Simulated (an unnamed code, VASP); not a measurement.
**KF: VASP beside the unnamed code**

INCAR

```
PREC = Accurate
ENCUT = 520
EDIFF = 1E-6
ISMEAR = 0
SIGMA = 0.05
LREAL = F
LASPH = T
NELM = 60
ALGO = Normal
ISIF = 2
LWAVE = F
LCHARG = T
GGA = PE
LELF = T
LVHAR = T
NBANDS = 15
```

Contents of KPOINTS:

```
Automatic mesh
0
Gamma
  8 8 8
```

Contents of POSCAR:

```
KF
1.0
    0.0000000000      2.7105354767      2.8121805571
    2.7579698475      0.0000000000      2.8121805571
    2.7579698475      2.7105354767      0.0000000000
K F
1 1
Direct
    0.0000000000      0.0000000000      0.0000000000
    0.5000000000      0.5000000000      0.5000000000
```

Input for the unnamed code:

```yaml
crystal:
  lattice:
    - [0.0, 2.7105354767, 2.8121805571]
    - [2.7579698475, 0.0, 2.8121805571]
    - [2.7579698475, 2.7105354767, 0.0]
  atoms:
    - { symbol: K, position: [0.0, 0.0, 0.0] }
    - { symbol: F, position: [0.5, 0.5, 0.5] }
basis:
  ecutwfc: 520.0
kpoints:
  mp_grid: { grid: [8, 8, 8] }
hamiltonian:
  xc: pbe
scf:
  occupations: { method: gaussian, width: 0.05 }
output:
  forces: true
  stress: true
  eigenvalues: true
```

Change from the starting cell: normal strain along x +0.0175, normal strain along z +0.0375.

Alike in both runs: task single point; functional PBE; k mesh 8 × 8 × 8; occupations gaussian, width 0.05 eV; no spin polarisation.

```csv
,VASP,unnamed code
version,VASP 6.6.1,unnamed code
potentials or method,"VASP PAW PBE potentials, release 64 (K_sv, F)","scalar-relativistic, plane waves, PAW"
plane-wave cutoff (eV),520,520
valence electrons in the cell,16,16
```

VASP gave:

```
gap on the k mesh at the Fermi level (eV)                     : 5.66
least direct gap on the mesh (eV)                             : 5.66
pressure (GPa)                                                : -1.3
traceless stress, the component that is largest in VASP (GPa) : 0.62
```

Estimate the unnamed code's values.

gap on the k mesh at the Fermi level (eV): 5.68; least direct gap on the mesh (eV): 5.68; pressure (GPa): -1.3; traceless stress, the component that is largest in VASP (GPa): 0.59.

With one functional, cell and mesh, what is left measures potentials, basis and numerics.

Run times:

|  | VASP | unnamed code |
| --- | --- | --- |
| wall time | not given | 1.6 s |
| run on | 1 core | 1 thread |
| processor | Intel Xeon 6975P-C (Granite Rapids) | Intel Xeon 6975P-C (Granite Rapids) |
| launch command | `mpirun -np 1 vasp_std > vasp.out` | `dft run input.yaml --threads 1 --pin off --max-ram 2048MiB --backend cpu --events-out ev --progress --plain --runs-dir out` |

Each time is that of a single run on a shared host, so it is rough. A time includes anything else that the run computed. The unnamed code was a development build.
